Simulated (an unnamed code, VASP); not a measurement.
## Two plane-wave programs on LiCl

INCAR

```
SYSTEM = LiCl
  PREC = Accurate
  ENCUT = 750
  EDIFF = 1E-6
  ISMEAR = 0
  SIGMA = 0.02
  LREAL = .FALSE.
  LASPH = .TRUE.
  NELM = 120
  ALGO = Normal
  ISIF = 2
  LWAVE = .FALSE.
  LCHARG = .FALSE.
  GGA = CA
  NBANDS = 12
  ISYM = 0
  GGA_COMPAT = .FALSE.
```

File KPOINTS:

```
Automatic mesh
0
G
  8 8 8
  0 0 0
```

POSCAR

```
LiCl
1.0
    0.0000000000      2.4820709611      2.4820709611
    2.4820709611      0.0000000000      2.4820709611
    2.4820709611      2.4820709611      0.0000000000
Li Cl
1 1
Direct
    0.0000000000      0.0000000000      0.0000000000
    0.5000000000      0.5000000000      0.5000000000
```

Input for the unnamed code:

```yaml
crystal:
  lattice:
    - [0.0, 2.4820709611, 2.4820709611]
    - [2.4820709611, 0.0, 2.4820709611]
    - [2.4820709611, 2.4820709611, 0.0]
  atoms:
    - { symbol: Li, position: [0.0, 0.0, 0.0] }
    - { symbol: Cl, position: [0.5, 0.5, 0.5] }
  symmetry: { detect: false }
basis:
  ecutwfc: 420
  ecutrho_ratio: 12
kpoints:
  mp_grid: { grid: [8, 8, 8] }
hamiltonian:
  xc: lda
scf:
  occupations: { method: gaussian, width: 0.02 }
output:
  forces: true
  eigenvalues: true
  stress: true
```

Alike in both runs: task single point; functional LDA; k mesh 8 × 8 × 8; occupations gaussian, width 0.02 eV; no spin polarisation.

|  | VASP | unnamed code |
| --- | --- | --- |
| version | VASP 6.6.1 | unnamed code |
| potentials or method | VASP PAW LDA potentials, release 64 (Li_sv, Cl) | scalar-relativistic, plane waves, PAW |
| plane-wave cutoff (eV) | 750 | 420 |
| valence electrons in the cell | 10 | 10 |

The unnamed code gave:

* gap on the k mesh at the Fermi level (eV): 6.49
* pressure (GPa): 0.0

Problem. Estimate VASP's values.

Solution. gap on the k mesh at the Fermi level (eV): 6.51; pressure (GPa): -0.1.

LDA's correlation is that of Perdew and Zunger in VASP and of Perdew and Wang (1992) in the unnamed code.

Time and hardware:

|  | unnamed code | VASP |
| --- | --- | --- |
| wall time | 6 s | not given |
| run on | 1 thread | 1 core |
| processor | Arm Neoverse V2 | Intel Xeon 8259CL |
| launch command | `dft run input.yaml --threads 1 --pin off --max-ram 1228MiB --backend cpu --events-out ev --progress --plain --runs-dir out` | `mpirun -np 1 vasp_std > vasp.out` |

Each time is that of a single run on a shared host, so it is rough. A time includes anything else that the run computed. The unnamed code was a development build.
